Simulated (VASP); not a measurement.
# Er (Im-3m) in VASP: single point with LDA

Aim: the single point of Er with LDA.

Everything below comes from runs of VASP 6.6.1. Logs are shortened: lines on timing, memory, paths and dates and some standing lists are left out, and cuts for length are marked.

## Step 1: The cell of the first run

The structure is cubic, space group Im-3m (No. 229). Conventional cell: a = 3.956 Å, b = 3.956 Å, c = 3.956 Å, α = 90.00°, β = 90.00°, γ = 90.00°. Within 4.5 Å of Er (site symmetry m-3m) lie 14 Er at 3.43 to 3.96 Å.

This isn't the form of Er at room conditions, which is hcp.

## Step 2: Single point, LDA, collinear spin, ferromagnetic start

Input file INCAR:

```
SYSTEM = Er
PREC = Accurate ; ENCUT = 600
EDIFF = 1E-6 ; ISMEAR = 1
SIGMA = 0.1 ; LREAL = .False.
LASPH = .True. ; NELM = 200
ALGO = Normal ; ISIF = 2
LWAVE = .False. ; LCHARG = .False.
ISPIN = 2 ; MAGMOM = 3
LORBIT = 11 ; LMAXMIX = 6
GGA = CA ; NBANDS = 21
GGA_COMPAT = .False.
```

Input file KPOINTS:

```
regular mesh
0
Gamma
  9 9 9
  0 0 0
```

Input file POSCAR:

```
Er
1.0
   -1.9779400000      1.9779400000      1.9779400000
    1.9779400000     -1.9779400000      1.9779400000
    1.9779400000      1.9779400000     -1.9779400000
Er
1
Direct
    0.0000000000      0.0000000000      0.0000000000
```

Potentials or basis: VASP PAW PBE potentials, release 64 (Er).

Run with:

```bash
$ cat potpaw_PBE.64/Er/POTCAR > POTCAR
$ mpirun -np 1 vasp_std > vasp.out
```

OUTCAR:

```text
SYSTEM = Er
   PREC = Accurate
   ENCUT = 600
   EDIFF = 1E-6
   ISMEAR = 1
   LREAL = .False.
   LASPH = .True.
   NELM = 200
   ISIF = 2
   ISPIN = 2
   LORBIT = 11
   GGA = CA

 ion  position               nearest neighbor table
   1  0.000  0.000  0.000-

  LATTYP: Found a body centered cubic cell.
 ALAT       =     3.9558800000

  Lattice vectors:

 A1 = (  -1.9779400000,   1.9779400000,   1.9779400000)
 A2 = (   1.9779400000,  -1.9779400000,   1.9779400000)
 A3 = (   1.9779400000,   1.9779400000,  -1.9779400000)

Analysis of symmetry for initial positions (statically):
=====================================================================
 Subroutine PRICEL returns:
 Original cell was already a primitive cell.

 Routine SETGRP: Setting up the symmetry group for a
 body centered cubic supercell.

 Subroutine GETGRP returns: Found 48 space group operations
 (whereof 48 operations were pure point group operations)
 out of a pool of 48 trial point group operations.

The static configuration has the point symmetry O_h .

Analysis of symmetry for dynamics (positions and initial velocities):
=====================================================================
 Subroutine PRICEL returns:
 Original cell was already a primitive cell.

 Routine SETGRP: Setting up the symmetry group for a
 body centered cubic supercell.

 Subroutine GETGRP returns: Found 48 space group operations
 (whereof 48 operations were pure point group operations)
 out of a pool of 48 trial point group operations.

The dynamic configuration has the point symmetry O_h .

Analysis of structural, dynamic, and magnetic symmetry:
=====================================================================
 Subroutine PRICEL returns:
 Original cell was already a primitive cell.

 Routine SETGRP: Setting up the symmetry group for a
 body centered cubic supercell.

 Subroutine GETGRP returns: Found 48 space group operations
 (whereof 48 operations were pure point group operations)
 out of a pool of 48 trial point group operations.

The overall configuration has the point symmetry O_h .

 Subroutine INISYM returns: Found 48 space group operations
 (whereof 48 operations are pure point group operations),
 and found     1 'primitive' translations

----------------------------------------------------------------------------------------

                                     Primitive cell

  volume of cell :      30.9528

  direct lattice vectors                    reciprocal lattice vectors
    -1.977940000  1.977940000  1.977940000     0.000000000  0.252788254  0.252788254
     1.977940000 -1.977940000  1.977940000     0.252788254  0.000000000  0.252788254
     1.977940000  1.977940000 -1.977940000     0.252788254  0.252788254  0.000000000

  length of vectors
     3.425892574  3.425892574  3.425892574     0.357496578  0.357496578  0.357496578

  position of ions in fractional coordinates (direct lattice)
     0.000000000  0.000000000  0.000000000

  ion indices of the primitive-cell ions
   primitive index   ion index
                 1           1

----------------------------------------------------------------------------------------

 KPOINTS: regular mesh

Automatic generation of k-mesh.
 Grid dimensions read from file:
 generate k-points for:    9    9    9

 Generating k-lattice:

  Cartesian coordinates                     Fractional coordinates (reciprocal lattice)
     0.000000000  0.028087584  0.028087584     0.111111111  0.000000000  0.000000000
     0.028087584  0.000000000  0.028087584     0.000000000  0.111111111  0.000000000
     0.028087584  0.028087584  0.000000000     0.000000000  0.000000000  0.111111111

  Length of vectors
     0.039721842  0.039721842  0.039721842

  Shift w.r.t. Gamma in fractional coordinates (k-lattice)
     0.000000000  0.000000000  0.000000000

 Subroutine IBZKPT returns following result:
 ===========================================

 Found     35 irreducible k-points:

 Following reciprocal coordinates:
            Coordinates               Weight
  0.000000  0.000000  0.000000      1.000000
  0.111111  0.000000  0.000000     12.000000
  0.222222  0.000000  0.000000     12.000000
  0.333333  0.000000  0.000000     12.000000
  0.444444  0.000000  0.000000     12.000000
  0.111111  0.111111  0.000000     24.000000
[... 16 lines left out ...]
 -0.333333  0.444444  0.111111     48.000000
 -0.444444 -0.444444  0.111111     24.000000
 [... further k-points ...]
   k-points           NKPTS =     35   k-points in BZ     NKDIM =     35   number of bands    NBANDS=     21
   number of dos      NEDOS =    301   number of ions     NIONS =      1
   total plane-waves  NPLWV =  21952
   dimension x,y,z NGX =    28 NGY =   28 NGZ =   28
   dimension x,y,z NGXF=    56 NGYF=   56 NGZF=   56
   ions per type =               1
   NGX,Y,Z   is equivalent  to a cutoff of  13.59, 13.59, 13.59 a.u.
   NGXF,Y,Z  is equivalent  to a cutoff of  27.17, 27.17, 27.17 a.u.
 SYSTEM =  Er
   PREC   = accura    normal or accurate (medium, high low for compatibility)
   ISTART =      0    job   : 0-new  1-cont  2-samecut
   ICHARG =      2    charge: 1-file 2-atom 10-const
   ISPIN  =      2    spin polarized calculation?
   LNONCOLLINEAR =      F non collinear calculations
   LSORBIT =      F    spin-orbit coupling
   LASPH  =      T    aspherical Exc in radial PAW
   ENCUT  =  600.0 eV  44.10 Ry    6.64 a.u.   6.84  6.84  6.84*2*pi/ulx,y,z
   NELM   =    200;   NELMIN=  2; NELMDL= -5     # of ELM steps
   EDIFF  = 0.1E-05   stopping-criterion for ELM
   LREAL  =      F    real-space projection
   EDIFFG = 0.1E-04   stopping-criterion for IOM
   NSW    =      0    number of steps for IOM
   IBRION =     -1    ionic relax: 0-MD 1-quasi-New 2-CG
   NFREE  =      0    steps in history (QN), initial steepest desc. (CG)
   ISIF   =      2    stress and relaxation
   ISYM   =      2    0-nonsym 1-usesym 2-fastsym
   POTIM  = 0.5000    time-step for ionic-motion
   TEBEG  =    0.0;   TEEND  =   0.0 temperature during run
   PSTRESS=    0.0 pullay stress
   NELECT =      22.0000    total number of electrons
   NUPDOWN=      -1.0000    fix difference up-down
   EMIN   =  10.00;   EMAX   =-10.00  energy-range for DOS
   EFERMI =   0.00;   METHOD = LEGACY
   ISMEAR =     1;   SIGMA  =   0.10  broadening in eV -4-tet -1-fermi 0-gaus
   EFERMI_NEDOS =   21; number of points for ismear=-14 and -15
   IALGO  =     38    algorithm
   IMIX   =      4    mixing-type and parameters
     AMIX     =   0.40;   BMIX     =  1.00
     AMIX_MAG =   1.60;   BMIX_MAG =  1.00
  volume/ion in A,a.u.               =      30.95       208.88
  Fermi-wavevector in a.u.,A,eV,Ry     =   1.460997  2.760884 29.041796  2.134512
  Thomas-Fermi vector in A             =   2.577380
   LORBIT       =     11    0 simple, 1 ext, 2 COOP (PROOUT), +10 PAW based schemes
   GGA     = CA    functional components
   LHFCALC =     F    Hartree Fock is set to
   AEXX    =    0.0000 exact exchange contribution
   IVDW    =     0    specifies the selected vdW correction
   LEPSILON=     F    determine dielectric tensor
   LRPA    =     F    only Hartree local field effects (RPA)
 spin polarized calculation
 Methfessel and Paxton  Order N= 1 SIGMA  =   0.10
  energy-cutoff  :      600.00
  volume of cell :       30.95
 maximum number of plane-waves:      1055
   NGX = 13   NGY = 13   NGZ = 13

 number of electron      22.0000008 magnetization       2.1906297

 Free energy of the ion-electron system (eV)
  ---------------------------------------------------
  ext. energy  EPLUGINS =         0.00000000
  ---------------------------------------------------
  free energy    TOTEN  =        -5.30671875 eV

  energy without entropy =       -5.31178148  energy(sigma->0) =       -5.30840633

 E-fermi :   2.1439     XC(G=0): -10.4553

 val. band max:        2.1412324063   @ k =   0.3333   0.1111   0.0000
 cond. band min:       2.1464360212   @ k =  -0.3333   0.4444   0.2222
 fundamental gap:      0.0052036149
 Fermi energy:         2.1439105922

 spin component 1

 k-point     1 :       0.0000    0.0000    0.0000
  band No.  band energies     occupation
      1     -46.7277      1.00000
      2     -20.7252      1.00000
      3     -20.7252      1.00000
      4     -20.7252      1.00000
      5      -3.0111      1.00000
      6       0.0012      1.00000
[... 13 lines left out ...]
     20      13.7162      0.00000
     21      21.4601      0.00000

 k-point     2 :       0.1111    0.0000    0.0000
  band No.  band energies     occupation
      1     -46.7217      1.00000
      2     -20.8077      1.00000
      3     -20.7507      1.00000
      4     -20.7256      1.00000
      5      -2.6495      1.00000
      6       0.0061      1.00000
[... 520 lines left out ...]
 k-point    24 :      -0.4444   -0.4444    0.1111
  band No.  band energies     occupation
      1     -46.6671      1.00000
      2     -21.3177      1.00000
      3     -21.0386      1.00000
      4     -20.8305      1.00000
      5       0.0567      1.00000
      6       0.1120      1.00000
[... 13 lines left out ...]
     20      14.5279      0.00000
     21      18.0310      0.00000

 [... further k-points ...]

 spin component 2

 k-point     1 :       0.0000    0.0000    0.0000
  band No.  band energies     occupation
      1     -45.8183      1.00000
      2     -20.0749      1.00000
      3     -20.0749      1.00000
      4     -20.0749      1.00000
      5      -3.0439      1.00000
      6       1.9719      1.01770
[... 13 lines left out ...]
     20      13.7379      0.00000
     21      21.4971      0.00000

 k-point     2 :       0.1111    0.0000    0.0000
  band No.  band energies     occupation
      1     -45.8118      1.00000
      2     -20.1645      1.00000
      3     -20.1022      1.00000
      4     -20.0755      1.00000
      5      -2.6761      1.00000
      6       1.9417      1.00743
[... 520 lines left out ...]
 k-point    24 :      -0.4444   -0.4444    0.1111
  band No.  band energies     occupation
      1     -45.7524      1.00000
      2     -20.7140      1.00000
      3     -20.4116      1.00000
      4     -20.1885      1.00000
      5       1.0717      1.00000
      6       1.7778      1.00000
[... 13 lines left out ...]
     20      14.5864      0.00000
     21      18.0815      0.00000

 [... further k-points ...]

------------------------ aborting loop because EDIFF is reached ----------------------------------------

  FORCE on cell =-STRESS in cart. coord.  units (eV):
  Direction    XX          YY          ZZ          XY          YZ          ZX
  --------------------------------------------------------------------------------------
  -------------------------------------------------------------------------------------
  Total       -0.4431262     -0.4431262     -0.4431262      0.0000000      0.0000000      0.0000000
  in kB      -22.9371090    -22.9371090    -22.9371090      0.0000000      0.0000000      0.0000000
  external PRESSURE =     -22.9371090 kB  Pullay stress =       0.0000000 kB

 VOLUME and BASIS-vectors are now :
 -----------------------------------------------------------------------------
  energy-cutoff  :      600.00
  volume of cell :       30.95
      direct lattice vectors                 reciprocal lattice vectors
    -1.977940000  1.977940000  1.977940000     0.000000000  0.252788254  0.252788254
     1.977940000 -1.977940000  1.977940000     0.252788254  0.000000000  0.252788254
     1.977940000  1.977940000 -1.977940000     0.252788254  0.252788254  0.000000000

 POSITION                                       TOTAL-FORCE (eV/Angst)
 -----------------------------------------------------------------------------------
      0.00000      0.00000      0.00000         0.000000      0.000000      0.000000
 -----------------------------------------------------------------------------------
    total drift:                               -0.000000     -0.000000      0.000000

  FREE ENERGIE OF THE ION-ELECTRON SYSTEM (eV)
  ---------------------------------------------------
  free  energy   TOTEN  =        -5.3067187549 eV

  energy  without entropy=       -5.3117814757  energy(sigma->0) =       -5.30840633

 total charge

# of ion       s       p       d       f       tot
--------------------------------------------------
    1        2.140   5.730   0.361  11.433  19.664

 magnetization (x)

# of ion       s       p       d       f       tot
--------------------------------------------------
    1        0.003  -0.026  -0.022   2.326   2.281
```

Run time: 1.7 min. Hardware: 1 thread of AMD EPYC 7R43 (Zen 3), shared host; peak memory 0.16 GiB.

What came out:

```yaml
Free_energy: -5.3067 eV
Pressure: -2.3 GPa
Net_moment: 2.19 μB per cell
Site_moments: Er +2.28 μB
Valence_electrons_inside_the_program's_atomic_spheres: Er 19.66
```

Caveat: the magnetic or orbital state may not be the lowest; the PAW data sets were made with another functional, which shifts forces and pressure a little; spin-orbit coupling is left out, which moves the levels of the heavy elements; semilocal functionals describe open f shells poorly, which spoils levels, moments and volumes. The state reached can hang on the start; a lower one may exist.
